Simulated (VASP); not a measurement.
# Si2C3 (P-6m2) in VASP: relaxation of cell and atoms with PBE

Aim: the relaxation of cell and atoms of Si2C3 with PBE.

All numbers are computed with VASP 6.6.1; they aren't measurements. Logs are shortened: lines on timing, memory, paths and dates and some standing lists are left out, and cuts for length are marked.

**1. The cell of the first run**

The structure is hexagonal, space group P-6m2 (No. 187). Conventional cell: a = 3.881 Å, b = 3.881 Å, c = 4.814 Å, α = 90.00°, β = 90.00°, γ = 120.00°. Within 3.3 Å of Si (site symmetry -6m2) lie 8 C at 2.41 to 2.53 Å and 6 Si at 3.29 Å. Within 3.0 Å of Si (site symmetry -6m2) lie 9 C at 2.24 to 2.56 Å. Within 3.1 Å of C (site symmetry 3m) lie 5 C at 2.33 to 2.56 Å and 6 Si at 2.53 to 2.56 Å. Within 3.0 Å of C (site symmetry -6m2) lie 5 Si at 2.24 to 2.41 Å and 6 C at 2.56 Å.

The cell was generated, and may not be a known phase.

**2. Relaxation of cell and atoms, PBE**

INCAR reads:

```
SYSTEM = Si2C3
PREC = Accurate
ENCUT = 1300
EDIFF = 1E-7
ISMEAR = 0
SIGMA = 0.1
LREAL = .FALSE.
LASPH = .TRUE.
NELM = 120
ALGO = Normal
ISIF = 3
LWAVE = .FALSE.
LCHARG = .FALSE.
GGA = PE
IBRION = 2
NSW = 90
EDIFFG = -0.04
GGA_COMPAT = .FALSE.
NELMIN = 4
```

KPOINTS reads:

```
Automatic mesh
0
G
  6 6 4
  0 0 0
```

POSCAR reads:

```
Si2C3
1.0
    3.8814227200      0.0000000000      0.0000000000
   -1.9407113600      3.3614106800      0.0000000000
    0.0000000000      0.0000000000      4.8143000500
Si C
2 3
Direct
    0.0000000000      0.0000000000      0.0000000000
    0.3333333300      0.6666666700      0.5000000000
    0.6666666700      0.3333333300      0.2422697800
    0.6666666700      0.3333333300      0.7577302200
    0.0000000000      0.0000000000      0.5000000000
```

Potentials or basis: VASP PAW PBE potentials, release 64 (Si, C_h).

Command:

```bash
> cat potpaw_PBE.64/Si/POTCAR potpaw_PBE.64/C_h/POTCAR > POTCAR
> mpirun -np 1 vasp_std > vasp.out
```

OUTCAR:

```text
SYSTEM = Si2C3
   PREC = Accurate
   ENCUT = 1300
   EDIFF = 1E-7
   ISMEAR = 0
   LREAL = .FALSE.
   LASPH = .TRUE.
   NELM = 120
   ISIF = 3
   GGA = PE
   IBRION = 2
   NSW = 90
   EDIFFG = -0.04
   NELMIN = 4

 ion  position               nearest neighbor table
   1  0.000  0.000  0.000-
   2  0.333  0.667  0.500-   5 2.24   5 2.24   5 2.24
   3  0.667  0.333  0.242-
   4  0.667  0.333  0.758-
   5  0.000  0.000  0.500-   2 2.24   2 2.24   2 2.24

  LATTYP: Found a hexagonal cell.
 ALAT       =     3.8814227200
 C/A-ratio  =     1.2403441720

  Lattice vectors:

 A1 = (   3.8814227200,   0.0000000000,   0.0000000000)
 A2 = (  -1.9407113600,   3.3614106800,   0.0000000000)
 A3 = (   0.0000000000,   0.0000000000,   4.8143000500)

Analysis of symmetry for initial positions (statically):
=====================================================================
 Subroutine PRICEL returns:
 Original cell was already a primitive cell.

 Routine SETGRP: Setting up the symmetry group for a
 hexagonal supercell.

 Subroutine GETGRP returns: Found 12 space group operations
 (whereof 12 operations were pure point group operations)
 out of a pool of 24 trial point group operations.

The static configuration has the point symmetry D_3h.

Analysis of symmetry for dynamics (positions and initial velocities):
=====================================================================
 Subroutine PRICEL returns:
 Original cell was already a primitive cell.

 Routine SETGRP: Setting up the symmetry group for a
 hexagonal supercell.

 Subroutine GETGRP returns: Found 12 space group operations
 (whereof 12 operations were pure point group operations)
 out of a pool of 24 trial point group operations.

The dynamic configuration has the point symmetry D_3h.

 Subroutine INISYM returns: Found 12 space group operations
 (whereof 12 operations are pure point group operations),
 and found     1 'primitive' translations

----------------------------------------------------------------------------------------

                                     Primitive cell

  volume of cell :      62.8124

  direct lattice vectors                    reciprocal lattice vectors
     3.881422720  0.000000000  0.000000000     0.257637488  0.148747073  0.000000000
    -1.940711360  3.361410680  0.000000000     0.000000000  0.297494146  0.000000000
     0.000000000  0.000000000  4.814300050     0.000000000  0.000000000  0.207714515

  length of vectors
     3.881422720  3.881422721  4.814300050     0.297494146  0.297494146  0.207714515

  position of ions in fractional coordinates (direct lattice)
     0.000000000  0.000000000  0.000000000
     0.333333330  0.666666670  0.500000000
     0.666666670  0.333333330  0.242269780
     0.666666670  0.333333330  0.757730220
     0.000000000  0.000000000  0.500000000

  ion indices of the primitive-cell ions
   primitive index   ion index
                 1           1
                 2           2
                 3           3
                 4           4
                 5           5

----------------------------------------------------------------------------------------

 KPOINTS: Automatic mesh

Automatic generation of k-mesh.
 Grid dimensions read from file:
 generate k-points for:    6    6    4

 Generating k-lattice:

  Cartesian coordinates                     Fractional coordinates (reciprocal lattice)
     0.042939581  0.024791179  0.000000000     0.166666667  0.000000000  0.000000000
     0.000000000  0.049582358  0.000000000     0.000000000  0.166666667  0.000000000
     0.000000000  0.000000000  0.051928629     0.000000000  0.000000000  0.250000000

  Length of vectors
     0.049582358  0.049582358  0.051928629

  Shift w.r.t. Gamma in fractional coordinates (k-lattice)
     0.000000000  0.000000000  0.000000000

 Subroutine IBZKPT returns following result:
 ===========================================

 Found     21 irreducible k-points:

 Following reciprocal coordinates:
            Coordinates               Weight
  0.000000  0.000000  0.000000      1.000000
  0.166667  0.000000  0.000000      6.000000
  0.333333 -0.000000  0.000000      6.000000
  0.500000 -0.000000  0.000000      3.000000
  0.166667  0.166667  0.000000      6.000000
  0.333333  0.166667  0.000000     12.000000
[... 13 lines left out ...]
  0.333333  0.166667  0.500000     12.000000
  0.333333  0.333333  0.500000      2.000000
   k-points           NKPTS =     21   k-points in BZ     NKDIM =     21   number of bands    NBANDS=     14
   number of dos      NEDOS =    301   number of ions     NIONS =      5
   total plane-waves  NPLWV = 138240
   dimension x,y,z NGX =    48 NGY =   48 NGZ =   60
   dimension x,y,z NGXF=    96 NGYF=   96 NGZF=  120
   ions per type =               2   3
   NGX,Y,Z   is equivalent  to a cutoff of  20.56, 20.56, 20.72 a.u.
   NGXF,Y,Z  is equivalent  to a cutoff of  41.12, 41.12, 41.44 a.u.
 SYSTEM =  Si2C3
   PREC   = accura    normal or accurate (medium, high low for compatibility)
   ISTART =      0    job   : 0-new  1-cont  2-samecut
   ICHARG =      2    charge: 1-file 2-atom 10-const
   ISPIN  =      1    spin polarized calculation?
   LNONCOLLINEAR =      F non collinear calculations
   LSORBIT =      F    spin-orbit coupling
   LASPH  =      T    aspherical Exc in radial PAW
   ENCUT  = 1300.0 eV  95.55 Ry    9.77 a.u.  11.41 11.41 14.15*2*pi/ulx,y,z
   NELM   =    120;   NELMIN=  4; NELMDL= -5     # of ELM steps
   EDIFF  = 0.1E-06   stopping-criterion for ELM
   LREAL  =      F    real-space projection
   EDIFFG = -.4E-01   stopping-criterion for IOM
   NSW    =     90    number of steps for IOM
   IBRION =      2    ionic relax: 0-MD 1-quasi-New 2-CG
   NFREE  =      1    steps in history (QN), initial steepest desc. (CG)
   ISIF   =      3    stress and relaxation
   ISYM   =      2    0-nonsym 1-usesym 2-fastsym
   POTIM  = 0.5000    time-step for ionic-motion
   TEBEG  =    0.0;   TEEND  =   0.0 temperature during run
   PSTRESS=    0.0 pullay stress
   NELECT =      20.0000    total number of electrons
   NUPDOWN=      -1.0000    fix difference up-down
   EMIN   =  10.00;   EMAX   =-10.00  energy-range for DOS
   EFERMI =   0.00;   METHOD = LEGACY
   ISMEAR =     0;   SIGMA  =   0.10  broadening in eV -4-tet -1-fermi 0-gaus
   EFERMI_NEDOS =   21; number of points for ismear=-14 and -15
   IALGO  =     38    algorithm
   IMIX   =      4    mixing-type and parameters
     AMIX     =   0.40;   BMIX     =  1.00
     AMIX_MAG =   1.60;   BMIX_MAG =  1.00
  volume/ion in A,a.u.               =      12.56        84.78
  Fermi-wavevector in a.u.,A,eV,Ry     =   1.117900  2.112525 17.003205  1.249700
  Thomas-Fermi vector in A             =   2.254527
   LORBIT       =      0    0 simple, 1 ext, 2 COOP (PROOUT), +10 PAW based schemes
   GGA     = PE    functional components
   LHFCALC =     F    Hartree Fock is set to
   AEXX    =    0.0000 exact exchange contribution
   IVDW    =     0    specifies the selected vdW correction
   LEPSILON=     F    determine dielectric tensor
   LRPA    =     F    only Hartree local field effects (RPA)
 conjugate gradient relaxation of ions
 non-spin polarized calculation
 Gauss-broadening in eV      SIGMA  =   0.10
  energy-cutoff  :     1300.00
  volume of cell :       62.81
 maximum number of plane-waves:      6736
 NGX is ok and might be reduce to    48

--------------------------------------- Ionic step        1  -------------------------------------------

 number of electron      20.0000000 magnetization

 Free energy of the ion-electron system (eV)
  ---------------------------------------------------
  ext. energy  EPLUGINS =         0.00000000
  ---------------------------------------------------
  free energy    TOTEN  =       -25.52411409 eV

  energy without entropy =      -25.51461468  energy(sigma->0) =      -25.51936438

------------------------ aborting loop because EDIFF is reached ----------------------------------------

  FORCE on cell =-STRESS in cart. coord.  units (eV):
  Direction    XX          YY          ZZ          XY          YZ          ZX
  --------------------------------------------------------------------------------------
  -------------------------------------------------------------------------------------
  Total      -11.3439626    -11.3439626     -5.1007695      0.0000000      0.0000000      0.0000000
  in kB     -289.3541356   -289.3541359   -130.1069846      0.0000000      0.0000000      0.0000000
  external PRESSURE =    -236.2717520 kB  Pullay stress =       0.0000000 kB
[... 98 lines left out ...]
  FREE ENERGIE OF THE ION-ELECTRON SYSTEM (eV)
  ---------------------------------------------------
  free  energy   TOTEN  =       -27.5985301681 eV

  energy  without entropy=      -27.5866937869  energy(sigma->0) =      -27.59261198

 E-fermi :  10.3359     XC(G=0): -11.7607

 val. band max:       10.2757996802   @ k =   0.3333   0.1667   0.2500
 cond. band min:      10.3487406169   @ k =   0.1667   0.1667   0.2500
 fundamental gap:      0.0729409368
 Fermi energy:        10.3359349912

 k-point     1 :       0.0000    0.0000    0.0000
  band No.  band energies     occupation
      1     -10.4485      2.00000
      2      -4.6820      2.00000
      3      -0.8980      2.00000
      4       3.4559      2.00000
      5       3.4559      2.00000
      6       4.9794      2.00000
      7       7.8168      2.00000
      8       7.8168      2.00000
      9       8.5706      2.00000
     10      11.5916      0.00000
     11      12.2849      0.00000
     12      12.2849      0.00000
     13      13.8117      0.00000
     14      13.8117      0.00000
[... 324 lines left out ...]
 k-point    21 :       0.3333    0.3333    0.5000
  band No.  band energies     occupation
      1      -8.3865      2.00000
      2      -1.6982      2.00000
      3      -1.2663      2.00000
      4      -0.4113      2.00000
      5       1.5403      2.00000
      6       1.5436      2.00000
      7       5.6071      2.00000
      8       6.2735      2.00000
      9       7.1808      2.00000
     10       8.8091      2.00000
     11       9.1004      2.00000
     12      11.5169      0.00000
     13      15.7974      0.00000
     14      16.0798      0.00000

 E-fermi :   7.6813     XC(G=0): -10.9695

 val. band max:        7.5224792982   @ k =   0.3333   0.1667   0.2500
 cond. band min:       7.7316275073   @ k =   0.3333   0.1667   0.5000
 fundamental gap:      0.2091482091
 Fermi energy:         7.6813245078

 k-point     1 :       0.0000    0.0000    0.0000
  band No.  band energies     occupation
      1     -11.7896      2.00000
      2      -6.2309      2.00000
      3      -2.2171      2.00000
      4       2.1294      2.00000
      5       2.1294      2.00000
      6       2.9627      2.00000
      7       5.0183      2.00000
      8       6.1073      2.00000
      9       6.1073      2.00000
     10       9.4805      0.00000
     11       9.9854      0.00000
     12       9.9854      0.00000
     13      12.0053      0.00000
     14      12.0053      0.00000
[... 324 lines left out ...]
 k-point    21 :       0.3333    0.3333    0.5000
  band No.  band energies     occupation
      1      -9.6592      2.00000
      2      -3.2039      2.00000
      3      -2.7546      2.00000
      4      -1.8105      2.00000
      5       0.0875      2.00000
      6       0.5130      2.00000
      7       2.6698      2.00000
      8       4.6438      2.00000
      9       4.9406      2.00000
     10       6.5342      2.00000
     11       7.2128      2.00000
     12       9.6770      0.00000
     13      13.8694      0.00000
     14      14.1376      0.00000

[... ionic steps 4 to 19 ...]

--------------------------------------- Ionic step       20  -------------------------------------------

 number of electron      20.0000000 magnetization

------------------------ aborting loop because EDIFF is reached ----------------------------------------

  FORCE on cell =-STRESS in cart. coord.  units (eV):
  Direction    XX          YY          ZZ          XY          YZ          ZX
  --------------------------------------------------------------------------------------
  -------------------------------------------------------------------------------------
  Total        0.1819735      0.1819735      0.1831533      0.0000000      0.0000000      0.0000000
  in kB        4.5561962      4.5561962      4.5857345      0.0000000      0.0000000      0.0000000
  external PRESSURE =       4.5660423 kB  Pullay stress =       0.0000000 kB
[... 63 lines left out ...]
  energy  without entropy=      -33.0011580021  energy(sigma->0) =      -33.01047955

--------------------------------------- Ionic step       22  -------------------------------------------

 number of electron      20.0000001 magnetization

 Free energy of the ion-electron system (eV)
  ---------------------------------------------------
  ext. energy  EPLUGINS =         0.00000000
  ---------------------------------------------------
  free energy    TOTEN  =       -33.02017355 eV

  energy without entropy =      -33.00163024  energy(sigma->0) =      -33.01090189

 E-fermi :   5.2307     XC(G=0):  -9.9563

 val. band max:        5.2161408101   @ k =   0.3333   0.1667   0.2500
 cond. band min:       5.2380540610   @ k =   0.3333   0.1667   0.5000
 fundamental gap:      0.0219132510
 Fermi energy:         5.2306677508

 k-point     1 :       0.0000    0.0000    0.0000
  band No.  band energies     occupation
      1     -13.0764      2.00000
      2      -8.4181      2.00000
      3      -4.1245      2.00000
      4       1.1484      2.00000
      5       1.1484      2.00000
      6       1.3888      2.00000
      7       1.7997      2.00000
      8       4.0169      2.00000
      9       4.0169      2.00000
     10       7.5259      0.00000
     11       7.5259      0.00000
     12       7.7160      0.00000
     13      10.5542      0.00000
     14      10.5542      0.00000
[... 370 lines left out ...]
  FREE ENERGIE OF THE ION-ELECTRON SYSTEM (eV)
  ---------------------------------------------------
  free  energy   TOTEN  =       -33.0201735454 eV

  energy  without entropy=      -33.0016302415  energy(sigma->0) =      -33.01090189

 reached required accuracy - stopping structural energy minimisation
```

Run time: 22 min. Hardware: 1 thread of Intel Xeon Platinum 8259CL at 2.50GHz (Skylake/Cascade Lake), shared host; peak memory 0.43 GiB.

Results:

```
Free energy                           : -33.0202 eV
Relaxed volume                        : 12.82 Å³/atom
Relaxed cell                          : a = 3.077 Å, b = 3.077 Å, c = 7.818 Å, α = 90.00°, β = 90.00°, γ = 120.00°
Space group after relaxing (to 0.1 Å) : P-6m2 (No. 187)
Pressure after relaxing               : -0.1 GPa
Largest force after relaxing          : 0.008 eV/Å
Band gap on the k mesh                : zero (bands 10 and 11 overlap by 2.33 eV)
```

Forces in eV/Å, atoms in the order of the input:
```
Si   0.000  0.000  0.000
Si   0.000  0.000  0.000
C    0.000  0.000 -0.008
C    0.000  0.000  0.008
C    0.000  0.000  0.000
```

Final structure:
```xyz
5
Lattice="3.0771 0.0000 0.0000 -1.5385 2.6648 0.0000 0.0000 0.0000 7.8175" Properties=species:S:1:pos:R:3 pbc="T T T"
Si    0.0000    0.0000    0.0000
Si    0.0000    1.7765    3.9088
C     1.5385    0.8883    0.7821
C     1.5385    0.8883    7.0354
C     0.0000    0.0000    3.9088
```

Caveat: a cell axis changed by over 15 % at a fixed basis, so the end point is rough.

The gap in the log of VASP goes by the Fermi energy; the results here count the filled bands.